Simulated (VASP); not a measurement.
# V (Im-3m) in VASP: single point with PBE

Aim: the single point of V with PBE.

Everything below comes from runs of VASP 6.6.1. Logs are shortened: lines on timing, memory, paths and dates and some standing lists are left out, and cuts for length are marked.

### 1 The cell of the first run

It takes space group Im-3m (No. 229, cubic). The conventional cell has a = 3.027 Å, b = 3.027 Å, c = 3.027 Å, α = 90.00°, β = 90.00°, γ = 90.00°. V (site symmetry m-3m) has 14 V at 2.62 to 3.03 Å within 3.5 Å.

### 2 Single point, PBE, collinear spin, ferromagnetic start

Contents of INCAR:

```
SYSTEM = V
PREC     = Accurate       ! precision mode
ENCUT    = 500            ! plane-wave cutoff, eV
EDIFF    = 1E-6           ! SCF threshold, eV
ISMEAR   = -5             ! smearing method
SIGMA    = 0.1            ! smearing width, eV
LREAL    = .FALSE.        ! projectors in reciprocal space
LASPH    = .TRUE.         ! aspherical terms in the spheres
NELM     = 200            ! most SCF steps
ALGO     = Normal         ! electronic algorithm
ISIF     = 2              ! what is computed and relaxed
LWAVE    = .FALSE.        ! write WAVECAR
LCHARG   = .TRUE.         ! write CHGCAR
ISPIN    = 2              ! spin polarisation
MAGMOM   = 2              ! initial moments
LORBIT   = 11             ! projections on sites
LMAXMIX  = 4              ! l up to which the mixer works
GGA      = PE             ! functional
LELF     = .TRUE.         ! ELF
LVHAR    = .TRUE.       
NBANDS   = 16             ! bands
GGA_COMPAT= .FALSE.
```

Contents of KPOINTS:

```
regular mesh
0
G
  14 14 14
  0 0 0
```

Contents of POSCAR:

```
V
1.0
   -1.5133500000      1.5133500000      1.5133500000
    1.5133500000     -1.5133500000      1.5133500000
    1.5133500000      1.5133500000     -1.5133500000
V
1
Direct
    0.0000000000      0.0000000000      0.0000000000
```

Potentials or basis: VASP PAW PBE potentials, release 64 (V_sv).

On the command line:

```sh
cat potpaw_PBE.64/V_sv/POTCAR > POTCAR
mpirun -np 1 vasp_std > vasp.out
```

OUTCAR:

```text
SYSTEM = V
   PREC = Accurate
   ENCUT = 500
   EDIFF = 1E-6
   ISMEAR = -5
   LREAL = .FALSE.
   LASPH = .TRUE.
   NELM = 200
   ISIF = 2
   ISPIN = 2
   LORBIT = 11
   GGA = PE

 ion  position               nearest neighbor table
   1  0.000  0.000  0.000-

  LATTYP: Found a body centered cubic cell.
 ALAT       =     3.0267000000

  Lattice vectors:

 A1 = (  -1.5133500000,   1.5133500000,   1.5133500000)
 A2 = (   1.5133500000,  -1.5133500000,   1.5133500000)
 A3 = (   1.5133500000,   1.5133500000,  -1.5133500000)

Analysis of symmetry for initial positions (statically):
=====================================================================
 Subroutine PRICEL returns:
 Original cell was already a primitive cell.

 Routine SETGRP: Setting up the symmetry group for a
 body centered cubic supercell.

 Subroutine GETGRP returns: Found 48 space group operations
 (whereof 48 operations were pure point group operations)
 out of a pool of 48 trial point group operations.

The static configuration has the point symmetry O_h .

Analysis of symmetry for dynamics (positions and initial velocities):
=====================================================================
 Subroutine PRICEL returns:
 Original cell was already a primitive cell.

 Routine SETGRP: Setting up the symmetry group for a
 body centered cubic supercell.

 Subroutine GETGRP returns: Found 48 space group operations
 (whereof 48 operations were pure point group operations)
 out of a pool of 48 trial point group operations.

The dynamic configuration has the point symmetry O_h .

Analysis of structural, dynamic, and magnetic symmetry:
=====================================================================
 Subroutine PRICEL returns:
 Original cell was already a primitive cell.

 Routine SETGRP: Setting up the symmetry group for a
 body centered cubic supercell.

 Subroutine GETGRP returns: Found 48 space group operations
 (whereof 48 operations were pure point group operations)
 out of a pool of 48 trial point group operations.

The overall configuration has the point symmetry O_h .

 Subroutine INISYM returns: Found 48 space group operations
 (whereof 48 operations are pure point group operations),
 and found     1 'primitive' translations

----------------------------------------------------------------------------------------

                                     Primitive cell

  volume of cell :      13.8637

  direct lattice vectors                    reciprocal lattice vectors
    -1.513350000  1.513350000  1.513350000     0.000000000  0.330392837  0.330392837
     1.513350000 -1.513350000  1.513350000     0.330392837  0.000000000  0.330392837
     1.513350000  1.513350000 -1.513350000     0.330392837  0.330392837  0.000000000

  length of vectors
     2.621199090  2.621199090  2.621199090     0.467246031  0.467246031  0.467246031

  position of ions in fractional coordinates (direct lattice)
     0.000000000  0.000000000  0.000000000

  ion indices of the primitive-cell ions
   primitive index   ion index
                 1           1

----------------------------------------------------------------------------------------

 KPOINTS: regular mesh

Automatic generation of k-mesh.
 Grid dimensions read from file:
 generate k-points for:   14   14   14

 Generating k-lattice:

  Cartesian coordinates                     Fractional coordinates (reciprocal lattice)
     0.000000000  0.023599488  0.023599488     0.071428571  0.000000000  0.000000000
     0.023599488  0.000000000  0.023599488     0.000000000  0.071428571  0.000000000
     0.023599488  0.023599488  0.000000000     0.000000000  0.000000000  0.071428571

  Length of vectors
     0.033374717  0.033374717  0.033374717

  Shift w.r.t. Gamma in fractional coordinates (k-lattice)
     0.000000000  0.000000000  0.000000000

 TETIRR: Found   3105 inequivalent tetrahedra from    16464

 Subroutine IBZKPT returns following result:
 ===========================================

 Found    104 irreducible k-points:

 Following reciprocal coordinates:
            Coordinates               Weight
  0.000000  0.000000  0.000000      1.000000
  0.071429  0.000000  0.000000     12.000000
  0.142857  0.000000  0.000000     12.000000
  0.214286  0.000000  0.000000     12.000000
  0.285714  0.000000  0.000000     12.000000
  0.357143  0.000000  0.000000     12.000000
[... 16 lines left out ...]
  0.285714  0.285714  0.000000     24.000000
  0.357143  0.285714  0.000000     24.000000
 [... further k-points ...]
   k-points           NKPTS =    104   k-points in BZ     NKDIM =    104   number of bands    NBANDS=     16
   number of dos      NEDOS =    301   number of ions     NIONS =      1
   total plane-waves  NPLWV =   8000
   dimension x,y,z NGX =    20 NGY =   20 NGZ =   20
   dimension x,y,z NGXF=    40 NGYF=   40 NGZF=   40
   ions per type =               1
   NGX,Y,Z   is equivalent  to a cutoff of  12.68, 12.68, 12.68 a.u.
   NGXF,Y,Z  is equivalent  to a cutoff of  25.37, 25.37, 25.37 a.u.
 SYSTEM =  V
   PREC   = accura    normal or accurate (medium, high low for compatibility)
   ISTART =      0    job   : 0-new  1-cont  2-samecut
   ICHARG =      2    charge: 1-file 2-atom 10-const
   ISPIN  =      2    spin polarized calculation?
   LNONCOLLINEAR =      F non collinear calculations
   LSORBIT =      F    spin-orbit coupling
   LASPH  =      T    aspherical Exc in radial PAW
   ENCUT  =  500.0 eV  36.75 Ry    6.06 a.u.   4.78  4.78  4.78*2*pi/ulx,y,z
   NELM   =    200;   NELMIN=  2; NELMDL= -5     # of ELM steps
   EDIFF  = 0.1E-05   stopping-criterion for ELM
   LREAL  =      F    real-space projection
   EDIFFG = 0.1E-04   stopping-criterion for IOM
   NSW    =      0    number of steps for IOM
   IBRION =     -1    ionic relax: 0-MD 1-quasi-New 2-CG
   NFREE  =      0    steps in history (QN), initial steepest desc. (CG)
   ISIF   =      2    stress and relaxation
   ISYM   =      2    0-nonsym 1-usesym 2-fastsym
   POTIM  = 0.5000    time-step for ionic-motion
   TEBEG  =    0.0;   TEEND  =   0.0 temperature during run
   PSTRESS=    0.0 pullay stress
   NELECT =      13.0000    total number of electrons
   NUPDOWN=      -1.0000    fix difference up-down
   EMIN   =  10.00;   EMAX   =-10.00  energy-range for DOS
   EFERMI =   0.00;   METHOD = LEGACY
   ISMEAR =    -5;   SIGMA  =   0.10  broadening in eV -4-tet -1-fermi 0-gaus
   EFERMI_NEDOS =   21; number of points for ismear=-14 and -15
   IALGO  =     38    algorithm
   IMIX   =      4    mixing-type and parameters
     AMIX     =   0.40;   BMIX     =  1.00
     AMIX_MAG =   1.60;   BMIX_MAG =  1.00
  volume/ion in A,a.u.               =      13.86        93.56
  Fermi-wavevector in a.u.,A,eV,Ry     =   1.602372  3.028043 34.934247  2.567595
  Thomas-Fermi vector in A             =   2.699203
   LORBIT       =     11    0 simple, 1 ext, 2 COOP (PROOUT), +10 PAW based schemes
   GGA     = PE    functional components
   LHFCALC =     F    Hartree Fock is set to
   AEXX    =    0.0000 exact exchange contribution
   IVDW    =     0    specifies the selected vdW correction
   LEPSILON=     F    determine dielectric tensor
   LRPA    =     F    only Hartree local field effects (RPA)
 spin polarized calculation
 Fermi weights with tetrahedron method with Bloechl corrections
  energy-cutoff  :      500.00
  volume of cell :       13.86
 maximum number of plane-waves:       370
   NGX =  9   NGY =  9   NGZ =  9

 number of electron      12.9999996 magnetization       0.0003457

 Free energy of the ion-electron system (eV)
  ---------------------------------------------------
  ext. energy  EPLUGINS =         0.00000000
  ---------------------------------------------------
  free energy    TOTEN  =        -8.98698535 eV

  energy without entropy =       -8.98698535  energy(sigma->0) =       -8.98698535

 E-fermi :   9.3446     XC(G=0): -12.7498

 val. band max:        9.4236068304   @ k =  -0.2143   0.2143   0.2143
 cond. band min:       9.3406806444   @ k =   0.0714   0.0714   0.0714
 fundamental gap:     -0.0829261859
 Fermi energy:         9.3446393750

 spin component 1

 k-point     1 :       0.0000    0.0000    0.0000
  band No.  band energies     occupation
      1     -54.4083      1.00000
      2     -27.7536      1.00000
      3     -27.7536      1.00000
      4     -27.7536      1.00000
      5       2.8301      1.00000
      6       9.7534      0.00000
[... 8 lines left out ...]
     15      36.4084      0.00000
     16      40.4404      0.00000
[... 419 lines left out ...]
 k-point    24 :       0.3571    0.2857    0.0000
  band No.  band energies     occupation
      1     -54.2114      1.00000
      2     -28.3766      1.00000
      3     -28.2493      1.00000
      4     -27.8531      1.00000
      5       7.6809      1.00000
      6       8.3063      1.00000
[... 8 lines left out ...]
     15      34.6364      0.00000
     16      42.8431      0.00000

 [... further k-points ...]

 spin component 2

 k-point     1 :       0.0000    0.0000    0.0000
  band No.  band energies     occupation
      1     -54.4080      1.00000
      2     -27.7534      1.00000
      3     -27.7534      1.00000
      4     -27.7534      1.00000
      5       2.8303      1.00000
      6       9.7538      0.00000
[... 8 lines left out ...]
     15      36.4084      0.00000
     16      40.4406      0.00000
[... 419 lines left out ...]
 k-point    24 :       0.3571    0.2857    0.0000
  band No.  band energies     occupation
      1     -54.2112      1.00000
      2     -28.3764      1.00000
      3     -28.2490      1.00000
      4     -27.8529      1.00000
      5       7.6812      1.00000
      6       8.3066      1.00000
[... 8 lines left out ...]
     15      34.6366      0.00000
     16      42.8432      0.00000

 [... further k-points ...]

------------------------ aborting loop because EDIFF is reached ----------------------------------------

  FORCE on cell =-STRESS in cart. coord.  units (eV):
  Direction    XX          YY          ZZ          XY          YZ          ZX
  --------------------------------------------------------------------------------------
  -------------------------------------------------------------------------------------
  Total       -0.4399552     -0.4399552     -0.4399552     -0.0000000     -0.0000000      0.0000000
  in kB      -50.8441428    -50.8441428    -50.8441428     -0.0000000     -0.0000000      0.0000000
  external PRESSURE =     -50.8441428 kB  Pullay stress =       0.0000000 kB

 VOLUME and BASIS-vectors are now :
 -----------------------------------------------------------------------------
  energy-cutoff  :      500.00
  volume of cell :       13.86
      direct lattice vectors                 reciprocal lattice vectors
    -1.513350000  1.513350000  1.513350000     0.000000000  0.330392837  0.330392837
     1.513350000 -1.513350000  1.513350000     0.330392837  0.000000000  0.330392837
     1.513350000  1.513350000 -1.513350000     0.330392837  0.330392837  0.000000000

 POSITION                                       TOTAL-FORCE (eV/Angst)
 -----------------------------------------------------------------------------------
      0.00000      0.00000      0.00000         0.000000     -0.000000      0.000000
 -----------------------------------------------------------------------------------
    total drift:                                0.000000     -0.000000      0.000000

  FREE ENERGIE OF THE ION-ELECTRON SYSTEM (eV)
  ---------------------------------------------------
  free  energy   TOTEN  =        -8.9869853500 eV

  energy  without entropy=       -8.9869853500  energy(sigma->0) =       -8.98698535

 total charge

# of ion       s       p       d       tot
------------------------------------------
    1        2.333   6.213   3.056  11.602

 magnetization (x)

# of ion       s       p       d       tot
------------------------------------------
    1        0.000   0.000   0.000   0.000
```

It used 67 s of CPU time on 1 thread of Intel Xeon 8481C, on a shared host.

Results:

```
Free energy                                           : -8.9870 eV
Pressure                                              : -5.1 GPa
Net moment                                            : 0.00 μB per cell
Valence electrons inside the program's atomic spheres : V 11.60
```

Levels at points of the mesh, in eV from the Fermi level:
Spin up:
| k point | band 4 | band 5 | band 6 | band 7 | band 8 | band 9 |
| --- | --- | --- | --- | --- | --- | --- |
| (0.00, 0.00, 0.00) | -37.10 | -6.51 | 0.41 | 0.41 | 0.41 | 2.35 |
| (0.50, 0.00, 0.00) | -37.10 | -3.07 | -1.07 | 1.55 | 2.34 | 2.69 |
| (0.50, 0.50, 0.50) | -37.66 | -2.86 | -2.86 | 3.59 | 3.59 | 3.59 |
Spin down:
| k point | band 3 | band 4 | band 5 | band 6 | band 7 | band 8 | band 9 | band 10 |
| --- | --- | --- | --- | --- | --- | --- | --- | --- |
| (0.00, 0.00, 0.00) | -37.10 | -37.10 | -6.51 | 0.41 | 0.41 | 0.41 | 2.35 | 2.35 |
| (0.50, 0.00, 0.00) | -37.36 | -37.10 | -3.07 | -1.07 | 1.55 | 2.34 | 2.69 | 3.96 |
| (0.50, 0.50, 0.50) | -37.66 | -37.66 | -2.86 | -2.86 | 3.59 | 3.59 | 3.59 | 9.94 |

Caveat: the cell stands under tension; the moments typed at the start vanished in this run; tetrahedron occupations give inexact forces and stress in metals.
